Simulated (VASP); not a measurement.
# Ta: single point with PBEsol

Crystal: Ta.

```xyz
1
Lattice="-1.5800 1.6402 1.6402 1.5800 -1.6402 1.6402 1.5800 1.6402 -1.6402" Properties=species:S:1:pos:R:3 pbc="T T T"
Ta    0.0000    0.0000    0.0000
```

This cell differs from its parent crystal: normal strain along x -0.0367, normal strain along z +0.0000.

| Item | Value |
| --- | --- |
| Program | VASP 6.6.1 |
| Task | single point |
| Functional | PBEsol |
| Potentials or basis | VASP PAW PBE potentials, release 64 (Ta_pv) |
| Cutoff | 520 eV |
| k mesh | 20 × 20 × 20 |
| Occupations | gaussian, width 0.15 eV |
| Spin | no spin polarisation |

```
Pressure               : 9.1 GPa
Band gap on the k mesh : zero (an odd number of electrons rules out a gap without spin polarisation)
```

Stress tensor (GPa, compression positive):
```
12.48  0.00  0.00
 0.00  7.42  0.00
 0.00  0.00  7.42
```

Levels at points of the mesh, in eV from the Fermi level:
```csv
k point,band 4,band 5,band 6,band 7,band 8,band 9
"(0.00, 0.00, 0.00)",-8.14,0.39,0.91,0.91,3.83,4.55
"(0.50, 0.00, 0.00)",-4.66,-1.36,1.71,3.66,4.99,8.32
"(0.00, 0.50, 0.00)",-4.64,-1.89,2.01,4.23,5.48,8.42
"(0.50, 0.50, 0.50)",-4.22,-4.10,7.28,7.28,7.45,8.89
```

Wall time 88 s on 1 thread of Intel(R) Xeon(R) Platinum 8559C (Emerald Rapids), on a shared host, peak memory 0.25 GiB.

Caveat: the cell differs from its parent crystal (normal strain along x -0.0367, normal strain along z +0.0000); the stress differs along the axes, from 7 to 12 GPa; the PAW data sets were made with another functional, which shifts forces and pressure a little; spin-orbit coupling is left out, which moves the levels of the heavy elements.
